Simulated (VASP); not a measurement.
ZnMo2, 3 atoms in the cell. The structure is tetragonal, space group I4/mmm (No. 139). The conventional cell has a = 3.305 Å, b = 3.305 Å, c = 8.431 Å, α = 90.00°, β = 90.00°, γ = 90.00°. Within 3.6 Å of Zn (site symmetry 4/mmm) lie 10 Mo at 2.75 to 2.77 Å and 4 Zn at 3.31 Å. Mo (site symmetry 4mm) has 9 Mo at 2.68 to 3.31 Å and 5 Zn at 2.75 to 2.77 Å within 3.5 Å. 

| Item | Value |
| --- | --- |
| Program | VASP 6.6.1 |
| Task | single point |
| Functional | PBE |
| Potentials or basis | VASP PAW PBE potentials, release 64 (Zn, Mo_sv) |
| Cutoff | 500 eV |
| k mesh | 20 × 20 × 20 |
| Occupations | gaussian, width 0.1 eV |
| Spin | no spin polarisation |
| Dipole correction | no |
| Further INCAR settings | ALGO = Normal; EDIFF = 1e-06; NBANDS = 27 |

Potentials or basis: VASP PAW PBE potentials, release 64 (Zn, Mo_sv).

Command:

```bash
$ cat potpaw_PBE.64/Zn/POTCAR potpaw_PBE.64/Mo_sv/POTCAR > POTCAR
$ mpirun -np 1 vasp_std > vasp.out
```

Hardware: 1 thread of Oxide Virtual Turin-like Processor, on a shared host.

Task: Estimate the wall time of this run.

Result: Run time: 21 min on 1 thread of Oxide Virtual Turin-like Processor, on a shared host, peak memory 0.71 GiB. Counts: scf iterations 13, k points 641.
